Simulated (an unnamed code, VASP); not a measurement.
## AlGa3N4: VASP beside the unnamed code

```
CELL_PARAMETERS angstrom
5.13892 0.00000 0.00002
0.00000 3.16341 0.00000
-0.00369 0.00000 5.47699
ATOMIC_POSITIONS crystal
Al 0.00058 0.50000 0.66730
Ga 0.49917 0.50000 0.33506
Ga 0.49925 0.00000 0.83146
Ga 0.06178 0.89941 0.16619
N 0.11941 0.50000 0.34060
N 0.11733 0.00000 0.82593
N 0.62024 0.00000 0.16619
N 0.63175 0.50000 0.66727
```

Alike in both runs: task single point; functional r2SCAN; k mesh 6 × 8 × 4; occupations gaussian, width 0.05 eV; no spin polarisation.

```csv
,VASP,unnamed code
version,VASP 6.6.1,unnamed code
potentials or method,"VASP PAW PBE potentials, release 64 (Al, Ga_d, N)","scalar-relativistic, plane waves, PAW"
plane-wave cutoff (eV),520,500
valence electrons in the cell,62,62
```

The unnamed code gave:

* gap on the k mesh at the Fermi level (eV): 2.63
* least direct gap on the mesh (eV): 2.63
* pressure (GPa): 7.0
* traceless stress, the component that is largest in VASP (GPa): -11.57
* rms of the force components (eV/Å): 2.752

Q: Which values does VASP return?

A: gap on the k mesh at the Fermi level (eV): 2.63; least direct gap on the mesh (eV): 2.63; pressure (GPa): 7.7; traceless stress, the component that is largest in VASP (GPa): -11.74; rms of the force components (eV/Å): 2.780.

VASP's potentials were made for PBE, not for r2SCAN. Atom by atom the forces differ by 0.044 eV/Å (rms over components). With one functional, cell and mesh, what is left measures potentials, basis and numerics.

Run times:

|  | VASP | unnamed code |
| --- | --- | --- |
| wall time | not given | 26 s |
| run on | 1 core | 2 threads |
| processor | Intel Xeon Platinum 8488C (Sapphire Rapids) | virtual AMD Turin (Zen 5) |
| launch command | `mpirun -np 1 vasp_std > vasp.out` | `dft run input.yaml --threads 2 --pin off --max-ram 5120MiB --backend cpu --events-out ev --progress --plain --runs-dir out` |

Each run was timed once on a host shared with other jobs, which can slow it. A run may also have computed things that aren't shown. The unnamed code was a development build.
